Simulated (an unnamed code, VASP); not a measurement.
**HfO2: VASP beside the unnamed code**

The input INCAR:

```
PREC = Accurate
ENCUT = 520
EDIFF = 1E-6
ISMEAR = 0
SIGMA = 0.02
LREAL = F
LASPH = T
NELM = 60
ALGO = Normal
ISIF = 2
LWAVE = F
LCHARG = T
GGA = PE
LELF = T
LVHAR = T
NBANDS = 31
```

KPOINTS

```
Automatic mesh
0
Gamma
  6 6 4
```

The input POSCAR:

```
HfO2
1.0
    3.6043047840      0.0000000000      0.0000000000
    0.0000000000      3.6043047840      0.0000000000
    0.0789595089      0.0000000000      5.2639672632
Hf O
2 4
Direct
    0.5065473350      0.5000000000      0.5000901147
   -0.0065473350      0.0000000000     -0.0000901147
    0.0007331173      0.5000000000      0.6932235189
    0.4992668827      0.0000000000      0.8067764811
    0.5015610824      0.0000000000      0.3069664728
   -0.0015610824      0.5000000000      0.1930335272
```

Input for the unnamed code:

```yaml
crystal:
  lattice:
    - [3.604304784, 0.0, 0.0]
    - [0.0, 3.604304784, 0.0]
    - [0.0789595089, 0.0, 5.2639672632]
  atoms:
    - { symbol: Hf, position: [0.506547335, 0.5, 0.5000901147] }
    - { symbol: Hf, position: [-0.006547335, 0.0, -9.01147e-05] }
    - { symbol: O, position: [0.0007331173, 0.5, 0.6932235189] }
    - { symbol: O, position: [0.4992668827, 0.0, 0.8067764811] }
    - { symbol: O, position: [0.5015610824, 0.0, 0.3069664728] }
    - { symbol: O, position: [-0.0015610824, 0.5, 0.1930335272] }
basis:
  ecutwfc: 420
kpoints:
  mp_grid: { grid: [6, 6, 4] }
  band_path: { path: [VBM, CBM], npoints: 2 }
hamiltonian:
  xc: pbe
scf:
  occupations: { method: gaussian, width: 0.02 }
output:
  forces: true
  stress: true
  eigenvalues: true
checkpoint:
  read: start.run
  write: ck
  compress: false
  write_wavefunctions: false
  write_every: 100000
```

Alike in both runs: task single point; functional PBE; k mesh 6 × 6 × 4; occupations gaussian, width 0.02 eV; no spin polarisation.

|  | VASP | unnamed code |
| --- | --- | --- |
| version | VASP 6.6.1 | unnamed code |
| potentials or method | VASP PAW PBE potentials, release 64 (Hf_pv, O) | scalar-relativistic, plane waves, PAW |
| plane-wave cutoff (eV) | 520 | 420 |
| valence electrons in the cell | 44 | 76 |

|  | VASP | unnamed code | unnamed code less VASP |
| --- | --- | --- | --- |
| gap on the k mesh at the Fermi level (eV) | 4.66 | 4.68 | +0.022 |
| least direct gap on the mesh (eV) | 4.73 | 4.74 | +0.016 |
| pressure (GPa) | -3.0 | 0.1 | +3.14 |
| traceless stress, the component that is largest in VASP (GPa) | -0.13 | -0.07 | +0.061 |
| rms of the force components (eV/Å) | 0.024 | 0.001 | -0.0227 |

Atom by atom the forces differ by 0.024 eV/Å (rms over components). The functional is the same, so the differences come from potentials, cutoffs and numerics. VASP's potentials hold 44 valence electrons a cell and the unnamed code's 76, so a difference there can come from the potentials and not from the codes.

Neither program's run includes spin-orbit coupling.

Cost of the runs:

|  | VASP | unnamed code |
| --- | --- | --- |
| wall time | not given | 47 s |
| run on | 1 core | 1 thread |
| processor | Intel Xeon 8259CL | Arm Neoverse V2 |
| launch command | `mpirun -np 1 vasp_std > vasp.out` | `dft run input.yaml --threads 1 --pin off --max-ram 2560MiB --backend cpu --events-out ev --progress --plain --runs-dir out` |

Each time is that of a single run on a shared host, so it is rough. A run may also have computed things that aren't shown. The unnamed code was a development build.
